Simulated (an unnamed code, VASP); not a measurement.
**One calculation of CaC2, two programs**

```
CELL_PARAMETERS angstrom
-1.93430 1.93430 3.20211
1.93430 -1.93430 3.20211
1.93430 1.93430 -3.20211
ATOMIC_POSITIONS crystal
Ca 0.00000 0.00000 0.00000
C 0.61728 0.59789 0.01939
C 0.42149 0.40211 0.01939
```

Change from the starting cell: all C atoms moved +0.075 Å, as atom 2 along Cartesian [0 1 0].

Alike in both runs: task single point; functional LDA; k mesh 10 × 10 × 10; occupations gaussian, width 0.05 eV; no spin polarisation.

|  | VASP | unnamed code |
| --- | --- | --- |
| version | VASP 6.6.1 | unnamed code |
| potentials or method | VASP PAW LDA potentials, release 64 (Ca_sv, C), cutoff 520 eV | scalar-relativistic, plane waves, PAW |
| valence electrons in the cell | 18 | 18 |

The unnamed code gave:

```
gap on the k mesh at the Fermi level (eV)                     : 1.19
least direct gap on the mesh (eV)                             : 2.24
pressure (GPa)                                                : -4.4
traceless stress, the component that is largest in VASP (GPa) : -0.90
rms of the force components (eV/Å)                            : 0.085
```

**Question.** What did VASP give for the same quantities?

**Answer.** gap on the k mesh at the Fermi level (eV): 1.17; least direct gap on the mesh (eV): 2.23; pressure (GPa): -4.0; traceless stress, the component that is largest in VASP (GPa): -0.58; rms of the force components (eV/Å): 0.114.

LDA's correlation is that of Perdew and Zunger in VASP and of Perdew and Wang (1992) in the unnamed code. Atom by atom the forces differ by 0.043 eV/Å (rms over components).
